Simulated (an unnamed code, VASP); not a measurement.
One calculation of KMg2Ti, two programs

```
CELL_PARAMETERS angstrom
3.20994 0.00000 0.00000
-1.60497 2.77989 0.00000
0.00000 0.00000 22.99685
ATOMIC_POSITIONS crystal
K 0.33333 0.66667 0.75000
K 0.66667 0.33333 0.25000
Mg 0.33333 0.66667 0.39428
Mg 0.66667 0.33333 0.89428
Mg 0.66667 0.33333 0.60572
Mg 0.33333 0.66667 0.10572
Ti 0.00000 0.00000 0.50000
Ti 0.00000 0.00000 0.00000
```

Alike in both runs: functional PBE; k mesh 6 × 6 × 1; occupations gaussian, width 0.1 eV; no spin polarisation.

The unnamed code relaxed the structure, and its values are those at the end. VASP's run is a single point on that final structure, the one shown.

|  | VASP | unnamed code |
| --- | --- | --- |
| version | VASP 6.6.1 | unnamed code |
| potentials or method | VASP PAW PBE potentials, release 64 (K_sv, Mg, Ti_sv) | scalar-relativistic, plane waves, PAW |
| plane-wave cutoff (eV) | 520 | 420 |
| valence electrons in the cell | 50 | 82 |

|  | VASP | unnamed code | unnamed code less VASP |
| --- | --- | --- | --- |
| gap on the k mesh at the Fermi level (eV) | none | none | - |
| pressure (GPa) | 0.2 | 0.2 | +0.04 |

A gap of «none» marks a metal or a gap that the smearing closes. With one functional, cell and mesh, what is left measures potentials, basis and numerics. VASP's potentials hold 50 valence electrons a cell and the unnamed code's 82, so a difference there can come from the potentials and not from the codes.

The k mesh is coarse, so the values compare programs but aren't converged.

Time and hardware:

|  | unnamed code | VASP |
| --- | --- | --- |
| wall time | 60 s | not given |
| run on | 1 thread | 1 core |
| processor | Arm Neoverse V2 | Intel Xeon 6975P-C (Granite Rapids) |
| launch command | `dft run input.yaml --threads 1 --pin off --max-ram 2560MiB --backend cpu --events-out ev --progress --plain --runs-dir out` | `mpirun -np 1 vasp_std > vasp.out` |

Each run was timed once on a host shared with other jobs, which can slow it. The unnamed code's time covers its whole relaxation, of 15 steps. The unnamed code was a development build. These times show the scale of the cost.
